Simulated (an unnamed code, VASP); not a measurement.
**Two plane-wave programs on Ga2O3**

Contents of INCAR:

```
  PREC = Accurate
  ENCUT = 600
  EDIFF = 1E-7
  ISMEAR = 0
  SIGMA = 0.01
  LREAL = F
  LASPH = T
  NELM = 60
  ALGO = Normal
  ISIF = 3
  LWAVE = F
  LCHARG = F
  GGA = CA
  IBRION = 2
  NSW = 100
  EDIFFG = -0.003
```

File KPOINTS:

```
Automatic mesh
0
Gamma
  4 4 4
```

File POSCAR:

```
Ga2O3
1.0
    6.1070000000     -1.5185500000      0.0000000000
    6.1070000000      1.5185500000      0.0000000000
   -1.3859888959      0.0000000000      5.6300087380
Ga O
4 6
Direct
    0.0905000000      0.0905000000      0.7946000000
    0.9095000000      0.9095000000      0.2054000000
    0.6586600000      0.6586600000      0.3140200000
    0.3413400000      0.3413400000      0.6859800000
    0.1645000000      0.1645000000      0.1098000000
    0.8355000000      0.8355000000      0.8902000000
    0.1733000000      0.1733000000      0.5632000000
    0.8267000000      0.8267000000      0.4368000000
    0.4959000000      0.4959000000      0.2566000000
    0.5041000000      0.5041000000      0.7434000000
```

Input for the unnamed code:

```yaml
crystal:
  lattice:
    - [6.107, -1.51855, 0.0]
    - [6.107, 1.51855, 0.0]
    - [-1.3859888959, 0.0, 5.630008738]
  atoms:
    - { symbol: Ga, position: [0.0905, 0.0905, 0.7946] }
    - { symbol: Ga, position: [0.9095, 0.9095, 0.2054] }
    - { symbol: Ga, position: [0.65866, 0.65866, 0.31402] }
    - { symbol: Ga, position: [0.34134, 0.34134, 0.68598] }
    - { symbol: O, position: [0.1645, 0.1645, 0.1098] }
    - { symbol: O, position: [0.8355, 0.8355, 0.8902] }
    - { symbol: O, position: [0.1733, 0.1733, 0.5632] }
    - { symbol: O, position: [0.8267, 0.8267, 0.4368] }
    - { symbol: O, position: [0.4959, 0.4959, 0.2566] }
    - { symbol: O, position: [0.5041, 0.5041, 0.7434] }
scf:
  occupations: { method: fixed }
output:
  forces: true
  stress: true
  eigenvalues: true
  write_density: true
  write_potential: true
  elf: true
  volumetric_format: npy
hamiltonian:
  xc: lda
basis:
  ecutwfc: 600
kpoints:
  mp_grid: { grid: [4, 4, 4] }
relax:
  f_tol: 0.003
  max_steps: 80
  cell: { stress_tol: 0.05 }
```

Alike in both runs: task relaxation of cell and atoms; functional LDA; k mesh 4 × 4 × 4; no spin polarisation.

|  | VASP | unnamed code |
| --- | --- | --- |
| version | VASP 6.6.1 | unnamed code |
| potentials or method | VASP PAW LDA potentials, release 64 (Ga_d, O) | scalar-relativistic, plane waves, PAW |
| plane-wave cutoff (eV) | 600 | 600 |
| occupations | gaussian, width 0.01 eV | fixed |
| valence electrons in the cell | 88 | 88 |

The unnamed code gave:

- gap on the k mesh at the Fermi level, each at its own relaxed structure (eV): 2.52
- relaxed volume (Å³/atom): 10.22
- relaxed length of the cell vector where the two differ most in proportion (Å): 5.752

Task: What did VASP give for the same quantities?

Result: gap on the k mesh at the Fermi level, each at its own relaxed structure (eV): 2.46; relaxed volume (Å³/atom): 10.29; relaxed length of the cell vector where the two differ most in proportion (Å): 5.765.

LDA's correlation is that of Perdew and Zunger in VASP and of Perdew and Wang (1992) in the unnamed code.

The k mesh is coarse, so the values compare programs but aren't converged.

Run times:

|  | unnamed code | VASP |
| --- | --- | --- |
| wall time | 16 s | not given |
| run on | 16 threads | 1 core |
| processor | Arm Neoverse N1 | Intel Xeon Platinum 8488C (Sapphire Rapids) |
| launch command | `dft run input.yaml --threads 16 --pin off --max-ram 20480MiB --backend cpu --events-out ev --progress --plain --runs-dir out` | `mpirun -np 1 vasp_std > vasp.out` |

Each time is that of a single run on a host shared with other jobs, which can slow it. The unnamed code's time covers its whole relaxation, of 7 steps. The unnamed code was a development build. These times show the scale of the cost.
